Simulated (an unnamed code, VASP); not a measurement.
La2O3: VASP beside the unnamed code

```
CELL_PARAMETERS angstrom
3.88268 0.00000 0.00000
-1.94134 3.36250 0.00000
0.00000 0.00000 5.95109
ATOMIC_POSITIONS crystal
La 0.66667 0.33333 0.75603
La 0.33333 0.66667 0.24397
O 0.66667 0.33333 0.35345
O 0.33333 0.66667 0.64655
O 0.00000 0.00000 0.00000
```

Alike in both runs: functional LDA; k mesh 9 × 9 × 4; occupations gaussian, width 0.02 eV; no spin polarisation.

The unnamed code relaxed the structure, and its values are those at the end. VASP's run is a single point on that final structure, the one shown.

|  | VASP | unnamed code |
| --- | --- | --- |
| version | VASP 6.6.1 | unnamed code |
| potentials or method | VASP PAW LDA potentials, release 64 (La, O) | scalar-relativistic, plane waves, PAW |
| plane-wave cutoff (eV) | 520 | 420 |
| valence electrons in the cell | 40 | 40 |

```csv
,VASP,unnamed code,unnamed code less VASP
gap on the k mesh at the Fermi level (eV),3.75,3.76,+0.010
least direct gap on the mesh (eV),3.80,3.81,+0.009
pressure (GPa),0.0,0.0,+0.02
rms of the force components (eV/Å),0.003,0.001,-0.0022
```

LDA's correlation is that of Perdew and Zunger in VASP and of Perdew and Wang (1992) in the unnamed code.

Neither program's run includes spin-orbit coupling.

Cost of the runs:

|  | VASP | unnamed code |
| --- | --- | --- |
| wall time | not given | 17 s |
| run on | 1 core | 2 threads |
| processor | Intel Xeon Platinum 8488C (Sapphire Rapids) | Intel Xeon 6975P-C (Granite Rapids) |
| launch command | `mpirun -np 1 vasp_std > vasp.out` | `dft run input.yaml --threads 2 --pin off --max-ram 5120MiB --backend cpu --events-out ev --progress --plain --runs-dir out` |

Each time is that of a single run on a shared host, so it is rough. The unnamed code's time covers its whole relaxation, of 10 steps. The unnamed code was a development build. These times show the scale of the cost.
